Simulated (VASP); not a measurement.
# MgCr2Ag2O8 (Amm2) in VASP: a series of runs

MgCr2Ag2O8 is run at these levels: PBE, r2SCAN; tasks: electric field gradients.

Everything below comes from runs of VASP 6.6.1. Logs are shortened: lines on timing, memory, paths and dates and some standing lists are left out, and cuts for length are marked.

**1. The cell of the first run**

Symmetry: Amm2, No. 38, orthorhombic system. The conventional cell has a = 6.520 Å, b = 6.369 Å, c = 9.106 Å, α = 90.00°, β = 90.00°, γ = 90.00°. Within 2.6 Å of Mg (site symmetry mm2) lie 4 O at 1.98 to 2.09 Å. Cr (site symmetry mm2) has 4 O at 1.64 to 1.72 Å within 2.2 Å. Cr (site symmetry mm2) has 4 O at 1.65 to 1.72 Å within 2.2 Å. Within 3.2 Å of Ag (site symmetry m) lie 6 O at 2.32 to 2.53 Å and 1 Ag at 3.11 Å. Within 2.3 Å of O (site symmetry m) lie 1 Cr at 1.72 Å and 1 Mg at 2.09 Å. Within 2.2 Å of O (site symmetry m) lie 1 Cr at 1.65 Å. O (site symmetry m) has 1 Cr at 1.72 Å and 1 Mg at 1.98 Å and 1 Ag at 2.36 Å within 2.4 Å. O (site symmetry m) has 1 Cr at 1.64 Å within 2.2 Å.

**2. Electric field gradients, PBE**

INCAR reads:

```
PREC     = Accurate       # precision mode
ENCUT    = 520            # plane-wave cutoff, eV
EDIFF    = 1E-8           # SCF threshold, eV
ISMEAR   = -1             # smearing method
SIGMA    = 0.02           # smearing width, eV
LREAL    = False          # projectors in reciprocal space
LASPH    = True           # aspherical terms in the spheres
NELM     = 80             # most SCF steps
ALGO     = Normal         # electronic algorithm
ISIF     = 2              # what is computed and relaxed
LWAVE    = False          # write WAVECAR
LCHARG   = False          # write CHGCAR
GGA      = PE             # functional
LEFG     = True         
NBANDS   = 60             # bands
```

KPOINTS reads:

```
Automatic mesh
0
Gamma
  4 5 5
```

POSCAR reads:

```
MgCr2Ag2O8
1.0
    6.5201670000      0.0000000000      0.0000000000
    0.0000000000      3.1842770000      4.5529710000
    0.0000000000     -3.1842770000      4.5529710000
Mg Cr Ag O
1 2 2 8
Direct
    0.0000000000      0.6584220000      0.6584220000
    0.0000000000      0.3601960000      0.3601960000
    0.5000000000      0.6416890000      0.6416890000
    0.7381580000      0.0035940000      0.0035940000
    0.2618420000      0.0035940000      0.0035940000
    0.0000000000      0.2733120000      0.6892160000
    0.5000000000      0.3264010000      0.7451730000
    0.2780400000      0.7445950000      0.7445950000
    0.7969260000      0.2546070000      0.2546070000
    0.7219600000      0.7445950000      0.7445950000
    0.2030740000      0.2546070000      0.2546070000
    0.5000000000      0.7451730000      0.3264010000
    0.0000000000      0.6892160000      0.2733120000
```

Potentials or basis: VASP PAW PBE potentials, release 64 (Mg, Cr_pv, Ag, O).

Launch:

```console
> cat potpaw_PBE.64/Mg/POTCAR potpaw_PBE.64/Cr_pv/POTCAR potpaw_PBE.64/Ag/POTCAR potpaw_PBE.64/O/POTCAR > POTCAR
> mpirun -np 1 vasp_std > vasp.out
```

OUTCAR:

```text
PREC = Accurate
   ENCUT = 520
   EDIFF = 1E-8
   ISMEAR = -1
   LREAL = False
   LASPH = True
   NELM = 80
   ISIF = 2
   GGA = PE

 ion  position               nearest neighbor table
   1  0.000  0.658  0.658-   8 1.98  10 1.98   6 2.09  13 2.09   2 2.72   3 3.26   3 3.26   5 3.58
                             4 3.58
   2  0.000  0.360  0.360-   9 1.64  11 1.64   6 1.72  13 1.72   1 2.72
   3  0.500  0.642  0.642-   7 1.65  12 1.65  10 1.72   8 1.72   1 3.26   1 3.26
   4  0.738  0.004  0.004-   9 2.32  10 2.36   7 2.43  12 2.43   6 2.53  13 2.53   5 3.11   5 3.41
                             1 3.58
   5  0.262  0.004  0.004-  11 2.32   8 2.36   7 2.43  12 2.43   6 2.53  13 2.53   4 3.11   4 3.41
                             1 3.58
   6  0.000  0.273  0.689-   2 1.72   1 2.09   4 2.53   5 2.53
   7  0.500  0.326  0.745-   3 1.65   4 2.43   5 2.43
   8  0.278  0.745  0.745-   3 1.72   1 1.98   5 2.36
   9  0.797  0.255  0.255-   2 1.64   4 2.32
  10  0.722  0.745  0.745-   3 1.72   1 1.98   4 2.36
  11  0.203  0.255  0.255-   2 1.64   5 2.32
  12  0.500  0.745  0.326-   3 1.65   4 2.43   5 2.43
  13  0.000  0.689  0.273-   2 1.72   1 2.09   4 2.53   5 2.53

  LATTYP: Found a base centered orthorhombic cell.
 ALAT       =     6.3685540000
 B/A-ratio  =     1.4298288120
 C/A-ratio  =     1.0238065030

  Lattice vectors:

 A1 = (   0.0000000000,   3.1842770000,  -4.5529710000)
 A2 = (   0.0000000000,   3.1842770000,   4.5529710000)
 A3 = (   6.5201670000,   0.0000000000,   0.0000000000)

Analysis of symmetry for initial positions (statically):
=====================================================================
 Subroutine PRICEL returns:
 Original cell was already a primitive cell.

 Routine SETGRP: Setting up the symmetry group for a
 base centered orthorhombic supercell.

 Subroutine GETGRP returns: Found  4 space group operations
 (whereof  4 operations were pure point group operations)
 out of a pool of  8 trial point group operations.

The static configuration has the point symmetry C_2v.

Analysis of symmetry for dynamics (positions and initial velocities):
=====================================================================
 Subroutine PRICEL returns:
 Original cell was already a primitive cell.

 Routine SETGRP: Setting up the symmetry group for a
 base centered orthorhombic supercell.

 Subroutine GETGRP returns: Found  4 space group operations
 (whereof  4 operations were pure point group operations)
 out of a pool of  8 trial point group operations.

The dynamic configuration has the point symmetry C_2v.

 Subroutine INISYM returns: Found  4 space group operations
 (whereof  4 operations are pure point group operations),
 and found     1 'primitive' translations

----------------------------------------------------------------------------------------

                                     Primitive cell

  volume of cell :     189.0577

  direct lattice vectors                    reciprocal lattice vectors
     6.520167000  0.000000000  0.000000000     0.153370305  0.000000000  0.000000000
     0.000000000  3.184277000  4.552971000     0.000000000  0.157021515  0.109818402
     0.000000000 -3.184277000  4.552971000     0.000000000 -0.157021515  0.109818402

  length of vectors
     6.520167000  5.556002604  5.556002604     0.153370305  0.191613772  0.191613772

  position of ions in fractional coordinates (direct lattice)
     0.000000000  0.658422000  0.658422000
     0.000000000  0.360196000  0.360196000
     0.500000000  0.641689000  0.641689000
     0.738158000  0.003594000  0.003594000
     0.261842000  0.003594000  0.003594000
     0.000000000  0.273312000  0.689216000
     0.500000000  0.326401000  0.745173000
     0.278040000  0.744595000  0.744595000
     0.796926000  0.254607000  0.254607000
     0.721960000  0.744595000  0.744595000
     0.203074000  0.254607000  0.254607000
[... 116 lines left out ...]
   LHFCALC =     F    Hartree Fock is set to
   AEXX    =    0.0000 exact exchange contribution
   IVDW    =     0    specifies the selected vdW correction
   LEPSILON=     F    determine dielectric tensor
   LRPA    =     F    only Hartree local field effects (RPA)
 non-spin polarized calculation
  energy-cutoff  :      520.00
  volume of cell :      189.06
 maximum number of plane-waves:      5120
   NGX = 25   NGY = 21   NGZ = 21

 number of electron      96.0000000 magnetization

 Free energy of the ion-electron system (eV)
  ---------------------------------------------------
  ext. energy  EPLUGINS =         0.00000000
  ---------------------------------------------------
  free energy    TOTEN  =       -85.20457746 eV

  energy without entropy =      -85.20457746  energy(sigma->0) =      -85.20457746

 E-fermi :   2.3790     XC(G=0):  -9.5470

 val. band max:        1.7995302751   @ k =   0.0000   0.4000   0.4000
 cond. band min:       3.0252057868   @ k =   0.0000   0.0000   0.0000
 fundamental gap:      1.2256755117
 Fermi energy:         2.3789649253

 k-point     1 :       0.0000    0.0000    0.0000
  band No.  band energies     occupation
      1     -42.6885      2.00000
      2     -42.6031      2.00000
      3     -42.5920      2.00000
      4     -42.5849      2.00000
      5     -42.5699      2.00000
      6     -42.5373      2.00000
[... 1501 lines left out ...]
     59       7.2185      0.00000
     60       7.3322      0.00000

 [... further k-points ...]

------------------------ aborting loop because EDIFF is reached ----------------------------------------

  FORCE on cell =-STRESS in cart. coord.  units (eV):
  Direction    XX          YY          ZZ          XY          YZ          ZX
  --------------------------------------------------------------------------------------
  -------------------------------------------------------------------------------------
  Total       -2.1098947     -1.7122093     -2.2919003      0.0000000      0.0000000      0.0000000
  in kB      -17.8803876    -14.5101862    -19.4228014      0.0000000      0.0000000      0.0000000
  external PRESSURE =     -17.2711251 kB  Pullay stress =       0.0000000 kB

 VOLUME and BASIS-vectors are now :
 -----------------------------------------------------------------------------
  energy-cutoff  :      520.00
  volume of cell :      189.06
      direct lattice vectors                 reciprocal lattice vectors
     6.520167000  0.000000000  0.000000000     0.153370305  0.000000000  0.000000000
     0.000000000  3.184277000  4.552971000     0.000000000  0.157021515  0.109818402
     0.000000000 -3.184277000  4.552971000     0.000000000 -0.157021515  0.109818402

 POSITION                                       TOTAL-FORCE (eV/Angst)
 -----------------------------------------------------------------------------------
      0.00000      0.00000      5.99555         0.000000     -0.000000     -0.058424
      0.00000      0.00000      3.27992         0.000000     -0.000000      0.031433
      3.26008      0.00000      5.84318         0.000000     -0.000000     -0.142180
      4.81291      0.00000      0.03273        -0.002772     -0.000000      0.012850
      1.70725      0.00000      0.03273         0.002772     -0.000000      0.012850
      0.00000     -1.32435      4.38236         0.000000      0.187713     -0.199350
      3.26008     -1.33349      4.87885         0.000000      0.253505      0.236454
      1.81287      0.00000      6.78024         0.196513     -0.000000     -0.100047
      5.19609      0.00000      2.31844         0.281309     -0.000000      0.134679
      4.70730      0.00000      6.78024        -0.196513     -0.000000     -0.100047
      1.32408      0.00000      2.31844        -0.281309     -0.000000      0.134679
      3.26008      1.33349      4.87885         0.000000     -0.253505      0.236454
      0.00000      1.32435      4.38236         0.000000     -0.187713     -0.199350
 -----------------------------------------------------------------------------------
    total drift:                                0.000000     -0.000001     -0.000164

  FREE ENERGIE OF THE ION-ELECTRON SYSTEM (eV)
  ---------------------------------------------------
  free  energy   TOTEN  =       -85.2045774563 eV

  energy  without entropy=      -85.2045774563  energy(sigma->0) =      -85.20457746

 Electric field gradients (V/A^2)
---------------------------------------------------------------------
 ion       V_xx      V_yy      V_zz      V_xy      V_xz      V_yz
---------------------------------------------------------------------
   1     -20.519    17.022     3.497     0.000    -0.000     0.000
   2     -25.644    44.007   -18.363    -0.000     0.000    -0.000
   3      -5.517   -17.861    23.379    -0.000     0.000     0.000
   4      26.210     5.822   -32.032     0.000    -3.869    -0.000
   5      26.210     5.822   -32.032     0.000     3.869    -0.000
   6     -35.287    22.440    12.847     0.000    -0.000   -20.150
   7       4.131    30.061   -34.192    -0.000     0.000    25.580
   8      21.459   -53.419    31.960     0.000   -24.196     0.000
   9      -0.771     1.609    -0.838    -0.000    26.132     0.000
  10      21.459   -53.419    31.960     0.000    24.196     0.000
  11      -0.771     1.609    -0.838    -0.000   -26.132     0.000
  12       4.131    30.061   -34.192     0.000    -0.000   -25.580
  13     -35.287    22.440    12.847    -0.000     0.000    20.150
---------------------------------------------------------------------

 Electric field gradients after diagonalization (V/A^2)
 (convention: |V_zz| > |V_xx| > |V_yy|)
----------------------------------------------------------------------
 ion       V_xx      V_yy      V_zz     asymmetry (V_yy - V_xx)/ V_zz
----------------------------------------------------------------------
   1      17.022     3.497   -20.519       0.659
   2     -25.644   -18.363    44.007       0.165
   3     -17.861    -5.517    23.379       0.528
   4      26.466     5.822   -32.288       0.639
   5      26.466     5.822   -32.288       0.639
   6     -35.287    -3.070    38.357       0.840
   7      39.001     4.131   -43.132       0.808
   8      51.469     1.950   -53.419       0.927
   9      25.328     1.609   -26.937       0.881
  10      51.469     1.950   -53.419       0.927
  11      25.328     1.609   -26.937       0.881
  12      39.001     4.131   -43.132       0.808
  13     -35.287    -3.070    38.357       0.840
----------------------------------------------------------------------

           NMR quadrupolar parameters

 Cq : quadrupolar parameter    Cq=e*Q*V_zz/h
 eta: asymmetry parameters     (V_yy - V_xx)/ V_zz
 Q  : nuclear electric quadrupole moment in mb (millibarn)
----------------------------------------------------------------------
 ion       Cq(MHz)       eta       Q (mb)
----------------------------------------------------------------------
   1      -0.050       0.659       1.000
   2       0.106       0.165       1.000
   3       0.057       0.528       1.000
   4      -0.078       0.639       1.000
   5      -0.078       0.639       1.000
   6       0.093       0.840       1.000
   7      -0.104       0.808       1.000
   8      -0.129       0.927       1.000
   9      -0.065       0.881       1.000
  10      -0.129       0.927       1.000
  11      -0.065       0.881       1.000
  12      -0.104       0.808       1.000
  13       0.093       0.840       1.000
----------------------------------------------------------------------
```

It took 7.3 min on 1 thread of AMD EPYC 7R13 (Zen 3), shared host; peak memory 0.42 GiB.

Results:

| Property | Result |
| --- | --- |
| Free energy | -85.2046 eV |
| Pressure | -1.7 GPa |
| Largest force | 0.347 eV/Å |
| Band gap on the k mesh | 1.23 eV (least direct gap 1.26 eV) |
| Largest electric field gradient by atom | Mg -20.5; Cr +44.0, +23.4; Ag -32.3; O +38.4, -43.1, -53.4, -26.9 (each value once) V/Å² |

Forces in eV/Å, atoms in the order of the input:
```
Mg   0.000  0.000 -0.058
Cr   0.000  0.000  0.031
Cr   0.000  0.000 -0.142
Ag  -0.003  0.000  0.013
Ag   0.003  0.000  0.013
O    0.000  0.188 -0.199
O    0.000  0.254  0.236
O    0.197  0.000 -0.100
O    0.281  0.000  0.135
O   -0.197  0.000 -0.100
O   -0.281  0.000  0.135
O    0.000 -0.254  0.236
O    0.000 -0.188 -0.199
```

Stress tensor (GPa, compression positive):
```
-1.79  0.00  0.00
 0.00 -1.45  0.00
 0.00  0.00 -1.94
```

Electric field gradients, principal values (V/Å²):
```tsv
atom	least	middle	greatest (by size)
1 Mg	3.497	17.022	-20.519
2 Cr	-18.363	-25.644	44.007
3 Cr	-5.517	-17.861	23.379
4 Ag	5.822	26.466	-32.288
5 Ag	5.822	26.466	-32.288
6 O	-3.070	-35.287	38.357
7 O	4.131	39.001	-43.132
8 O	1.950	51.469	-53.419
9 O	1.609	25.328	-26.937
10 O	1.950	51.469	-53.419
11 O	1.609	25.328	-26.937
12 O	4.131	39.001	-43.132
13 O	-3.070	-35.287	38.357
```

Caveat: without QUAD_EFG the Cq values of the log hold for a quadrupole moment of 1 mb, not for the nuclei; the run has no spin polarisation. A k mesh can miss the band edges.

(Continued in part 2 of 2.)
